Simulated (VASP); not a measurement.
**I: single point with PBE**

Crystal: I.

```
I
1.0
     0.00000    3.91689    3.91689
     3.91689    0.00000    3.91689
     3.91689    3.91689    0.00000
I
2
Direct
  0.00000 0.00000 0.00000
  0.25000 0.25000 0.25000
```

```yaml
Program: VASP 6.6.1
Task: single point
Functional: PBE
Potentials_or_basis: VASP PAW PBE potentials, release 64 (I)
Cutoff: 500 eV
k_mesh: 6 × 6 × 6
Occupations: gaussian, width 0.02 eV
Spin: no spin polarisation
Dipole_correction: no
Further_INCAR_settings: ALGO = Normal; EDIFF = 1e-06; NBANDS = 14
```

The pressure is 0.0 GPa. The band gap on the k mesh is zero (bands 7 and 8 overlap by 1.19 eV).

Levels at points of the mesh, in eV from the Fermi level:
```
           k point  band 4  band 5  band 6  band 7  band 8  band 9  band 10  band 11
(0.00, 0.00, 0.00)   -2.59   -2.59   -0.88   -0.88   -0.88    4.40     6.90     6.90
(0.50, 0.00, 0.00)   -2.93   -2.92   -0.35   -0.35   -0.16    6.20     6.35     6.92
(0.50, 0.50, 0.00)   -3.28   -1.72   -1.72    0.31    0.31    5.69     5.69     8.15
```

Run time: 13 s on 1 thread of Intel(R) Xeon(R) Platinum 8488C (Sapphire Rapids) (shared host), peak memory 0.23 GiB.

Caveat: spin-orbit coupling is left out, which moves the levels of the heavy elements.
